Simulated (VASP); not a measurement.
# AlB5P6 (P3m1) in VASP: a series of runs, part 2 of 2

VASP 6.6.1.

**4. Relaxation of cell and atoms, PBE**

This run uses another cell than the first one, of 14.53 Å³/atom.

File INCAR:

```
SYSTEM = AlB5P6
ALGO = Normal
EDIFF = 1E-7
EDIFFG = -0.04
ENCUT = 500
GGA = PE
GGA_COMPAT = .False.
IBRION = 2
ISIF = 3
ISMEAR = 0
LASPH = .True.
LCHARG = .False.
LREAL = .False.
LWAVE = .False.
NELM = 120
NELMIN = 4
NSW = 90
PREC = Accurate
SIGMA = 0.1
```

File KPOINTS:

```
k-points
0
Gamma
  6 6 1
  0 0 0
```

File POSCAR:

```
AlB5P6
1.0
    3.4512634900      0.0000000000      0.0000000000
   -1.7256317500      2.9888818600      0.0000000000
    0.0000000000      0.0000000000     16.9076690600
Al B P
1 5 6
Direct
    0.0000000000      0.0000000000      0.5000000000
    0.0000000000      0.0000000000      0.0000000000
    0.3333333300      0.6666666700      0.8333333300
    0.6666666700      0.3333333300      0.6666666700
    0.3333333300      0.6666666700      0.3333333300
    0.6666666700      0.3333333300      0.1666666700
    0.0000000000      0.0000000000      0.8750000000
    0.3333333300      0.6666666700      0.7083333300
    0.6666666700      0.3333333300      0.5416666700
    0.0000000000      0.0000000000      0.3750000000
    0.3333333300      0.6666666700      0.2083333300
    0.6666666700      0.3333333300      0.0416666700
```

Command:

```console
cat potpaw_PBE.64/Al/POTCAR potpaw_PBE.64/B/POTCAR potpaw_PBE.64/P/POTCAR > POTCAR
mpirun -np 1 vasp_std > vasp.out
```

It took 20 min on 1 thread of Intel Xeon 8259CL, shared host; peak memory 0.32 GiB.

It converged, with:

| Quantity | Value |
| --- | --- |
| Free energy | -73.1744 eV |
| Relaxed volume | 13.01 Å³/atom |
| Relaxed cell | a = 3.294 Å, b = 3.294 Å, c = 16.612 Å, α = 90.00°, β = 90.00°, γ = 120.00° |
| Space group after relaxing (to 0.1 Å) | P3m1 (No. 156) |
| Energy gained by relaxing | 209.9 meV/atom |
| Ionic steps | 16 |
| Pressure after relaxing | 0.0 GPa |
| Largest force after relaxing | 0.032 eV/Å |
| Band gap on the k mesh | zero (bands 24 and 25 overlap by 0.43 eV) |

Forces on the atoms (eV/Å):
```
Al   0.000  0.000  0.017
B    0.000  0.000 -0.032
B    0.000  0.000 -0.006
B    0.000  0.000  0.007
B    0.000  0.000 -0.007
B    0.000  0.000 -0.008
P    0.000  0.000  0.012
P    0.000  0.000 -0.001
P    0.000  0.000  0.024
P    0.000  0.000  0.006
P    0.000  0.000  0.005
P    0.000  0.000 -0.016
```

The path:
| step | energy change (eV) | largest force (eV/Å) | pressure (GPa) | volume (Å³) |
| --- | --- | --- | --- | --- |
| 1 | 0.0000 | 4.8886 | -8.16 | 174.41 |
| 2 | -1.5414 | 2.3394 | 3.00 | 156.38 |
| 3 | -1.5450 | 2.1809 | 2.34 | 157.14 |
| 4 | -2.0099 | 1.4269 | 0.62 | 156.90 |
| 5 | -2.0152 | 1.7041 | 0.43 | 156.88 |
| 6 | -2.2727 | 0.9699 | -0.87 | 157.50 |
| 7 | -2.2740 | 0.8608 | -0.84 | 157.45 |
| 8 | -2.4094 | 0.8211 | 0.18 | 156.15 |
| 9 | -2.4280 | 1.0287 | 0.78 | 155.47 |
| 10 | -2.5110 | 0.3447 | -0.01 | 156.00 |
| 11 | -2.5110 | 0.3422 | 0.00 | 155.99 |
| 12 | -2.5169 | 0.1762 | 0.10 | 156.04 |
| 13 | -2.5183 | 0.0864 | 0.07 | 156.02 |
| 14 | -2.5189 | 0.0451 | -0.04 | 156.16 |
| 15 | -2.5190 | 0.0478 | -0.02 | 156.13 |
| 16 | -2.5191 | 0.0324 | -0.01 | 156.12 |

Final structure:
```yaml
crystal:
  lattice:
    - [3.29420, 0.00000, 0.00000]
    - [-1.64710, 2.85286, 0.00000]
    - [0.00000, 0.00000, 16.61219]
  atoms:
    - { symbol: Al, position: [0.00000, 0.00000, 0.49598] }
    - { symbol: B, position: [0.00000, 0.00000, 0.99962] }
    - { symbol: B, position: [0.33333, 0.66667, 0.84215] }
    - { symbol: B, position: [0.66667, 0.33333, 0.68523] }
    - { symbol: B, position: [0.33333, 0.66667, 0.31383] }
    - { symbol: B, position: [0.66667, 0.33333, 0.15667] }
    - { symbol: P, position: [0.00000, 0.00000, 0.88085] }
    - { symbol: P, position: [0.33333, 0.66667, 0.72338] }
    - { symbol: P, position: [0.66667, 0.33333, 0.56652] }
    - { symbol: P, position: [0.00000, 0.00000, 0.35251] }
    - { symbol: P, position: [0.33333, 0.66667, 0.19509] }
    - { symbol: P, position: [0.66667, 0.33333, 0.03817] }
```

Levels at points of the mesh, in eV from the Fermi level:
| k point | band 22 | band 23 | band 24 | band 25 | band 26 | band 27 |
| --- | --- | --- | --- | --- | --- | --- |
| (0.00, 0.00, 0.00) | -1.22 | 0.40 | 0.40 | 1.49 | 2.08 | 2.23 |
| (0.50, 0.00, 0.00) | -3.03 | -2.75 | -1.38 | -0.03 | 0.39 | 0.73 |

Caveat: the k points lie up to 0.38 Å⁻¹ apart in the final cell; semilocal functionals underestimate gaps, and a narrow one can read as zero.

**5. Single point, PBE+D4**

File INCAR:

```
SYSTEM = AlB5P6
PREC = Accurate ; ENCUT = 500
EDIFF = 1E-6 ; ISMEAR = 0
SIGMA = 0.1 ; LREAL = .False.
LASPH = .True. ; NELM = 120
ALGO = Normal ; ISIF = 2
LWAVE = .False. ; LCHARG = .False.
GGA = PE ; IVDW = 13
NBANDS = 36 ; GGA_COMPAT = .False.
```

File KPOINTS:

```
regular mesh
0
Gamma
  12 12 4
  0 0 0
```

File POSCAR:

```
AlB5P6
1.0
    3.2934310923      0.0000000000      0.0000000000
   -1.6467155461      2.8521949915      0.0000000000
    0.0000000000      0.0000000000     16.6337062628
Al B P
1 5 6
Direct
    0.0000000000      0.0000000000      0.4962088389
    0.0000000000      0.0000000000      0.9993455151
    0.3333333333      0.6666666667      0.8421250044
    0.6666666667      0.3333333333      0.6854792107
    0.3333333333      0.6666666667      0.3137702217
    0.6666666667      0.3333333333      0.1564917907
    0.0000000000      0.0000000000      0.8807610738
    0.3333333333      0.6666666667      0.7234830616
    0.6666666667      0.3333333333      0.5668876653
    0.0000000000      0.0000000000      0.3525380291
    0.3333333333      0.6666666667      0.1950002985
    0.6666666667      0.3333333333      0.0379092902
```

Command:

```console
cat potpaw_PBE.64/Al/POTCAR potpaw_PBE.64/B/POTCAR potpaw_PBE.64/P/POTCAR > POTCAR
mpirun -np 1 vasp_std > vasp.out
```

It took 11 min on 1 thread of Intel Xeon 8259CL, shared host; peak memory 0.45 GiB.

The run converged. Its results:

| Quantity | Value |
| --- | --- |
| Free energy | -77.3621 eV |
| Pressure | -4.4 GPa |
| Largest force | 0.019 eV/Å |
| Band gap on the k mesh | zero (bands 24 and 25 overlap by 0.45 eV) |
| Dispersion energy per atom | -0.346 eV |

Forces on the atoms (eV/Å):
```
Al   0.000  0.000  0.019
B    0.000  0.000  0.000
B    0.000  0.000  0.000
B    0.000  0.000 -0.009
B    0.000  0.000 -0.003
B    0.000  0.000  0.000
P    0.000  0.000 -0.002
P    0.000  0.000  0.006
P    0.000  0.000  0.007
P    0.000  0.000 -0.013
P    0.000  0.000 -0.005
P    0.000  0.000  0.000
```

Stress tensor (GPa, compression positive):
```
-4.31  0.00  0.00
 0.00 -4.31  0.00
 0.00  0.00 -4.44
```

Levels at points of the mesh, in eV from the Fermi level:
| k point | band 22 | band 23 | band 24 | band 25 | band 26 | band 27 |
| --- | --- | --- | --- | --- | --- | --- |
| (0.00, 0.00, 0.00) | -1.31 | 0.32 | 0.32 | 1.37 | 2.01 | 2.16 |
| (0.50, 0.00, 0.00) | -3.11 | -2.84 | -1.46 | -0.13 | 0.32 | 0.65 |
| (0.00, 0.00, 0.50) | -1.45 | 0.31 | 0.31 | 1.58 | 2.01 | 2.17 |
| (0.50, 0.00, 0.50) | -3.28 | -3.09 | -1.47 | 0.07 | 0.42 | 0.59 |

Caveat: the cell stands under tension; semilocal functionals underestimate gaps, and a narrow one can read as zero.

**6. The runs side by side**

```csv
task,level,cell,k mesh,gap on the mesh (eV),pressure (GPa),largest force (eV/Å)
single point,PBE,"a = 3.296, b = 3.296, c = 16.623 Å, angles 90.0, 90.0, 120.0°, 12 atoms, atomic positions A",6 × 6 × 1,none,-0.2,0.01
single point,PBE,"a = 3.451, b = 3.451, c = 16.908 Å, angles 90.0, 90.0, 120.0°, 12 atoms, atomic positions B",6 × 6 × 1,1.48,-8.2,4.89
relaxation of cell and atoms,PBE,"relaxed from a = 3.451, b = 3.451, c = 16.908 Å, angles 90.0, 90.0, 120.0°, 12 atoms, atomic positions B",6 × 6 × 1,none,0.0,0.03
single point,PBE+D4,"a = 3.293, b = 3.293, c = 16.634 Å, angles 90.0, 90.0, 120.0°, 12 atoms, atomic positions C",12 × 12 × 4,none,-4.4,0.02
```

Alike in all rows: potentials or basis VASP PAW PBE potentials, release 64 (Al, B, P); no spin polarisation; cutoff (eV) 500; smearing gaussian 0.1 eV.

Caveats: some runs use coarse meshes; semilocal functionals underestimate gaps, and a narrow one can read as zero (at least some runs); the cell stands under tension (at least some runs); forces of over 1 eV/Å act on the atoms, so gaps and moduli don't describe the material at rest (at least some runs).

Absolute energies hang on the potentials; compare differences alone.
